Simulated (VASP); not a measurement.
BN, 2 atoms in the cell. The structure is cubic, space group Fm-3m (No. 225). The conventional cell has a = 3.492 Å, b = 3.492 Å, c = 3.492 Å, α = 90.00°, β = 90.00°, γ = 90.00°. Within 2.3 Å of B (site symmetry m-3m) lie 6 N at 1.75 Å. N (site symmetry m-3m) has 6 B at 1.75 Å within 2.3 Å. 

| Property | Result |
| --- | --- |
| Program | VASP 6.6.1 |
| Task | G0W0 quasiparticle levels |
| Functional | r2SCAN |
| Potentials or basis | VASP PAW PBE potentials, release 64 (B_GW, N_GW) |
| Cutoff | 500 eV |
| k mesh | 4 × 4 × 4 |
| Occupations | gaussian, width 0.01 eV |
| Spin | no spin polarisation |
| Dipole correction | no |
| GW scheme | G0W0 |
| GW iterations | 1 |
| Cutoff of the response function | 60 |
| Frequency points | 48 |
| Empty bands | 30 |
| Further INCAR settings | ALGO = EVGW0; EDIFF = 1e-08; NBANDS = 34 |

Potentials or basis: VASP PAW PBE potentials, release 64 (B_GW, N_GW).

Run with:

```console
$ cat potpaw_PBE.64/B_GW/POTCAR potpaw_PBE.64/N_GW/POTCAR > POTCAR
$ cp INCAR.step1 INCAR
$ mpirun -np 1 vasp_std > vasp.out
$ cp INCAR.step2 INCAR
$ mpirun -np 1 vasp_std > vasp.out
$ cp INCAR.step3 INCAR
$ mpirun -np 1 vasp_std > vasp.out
```

Hardware: 1 thread of Intel(R) Xeon(R) Platinum 8259CL CPU @ 2.50GHz (Skylake/Cascade Lake), with other jobs on the host.

Problem. Estimate the wall time of this run.

Solution. It took 26 s on 1 thread of Intel(R) Xeon(R) Platinum 8259CL CPU @ 2.50GHz (Skylake/Cascade Lake), with other jobs on the host, peak memory 0.13 GiB. Counts: k points 8.
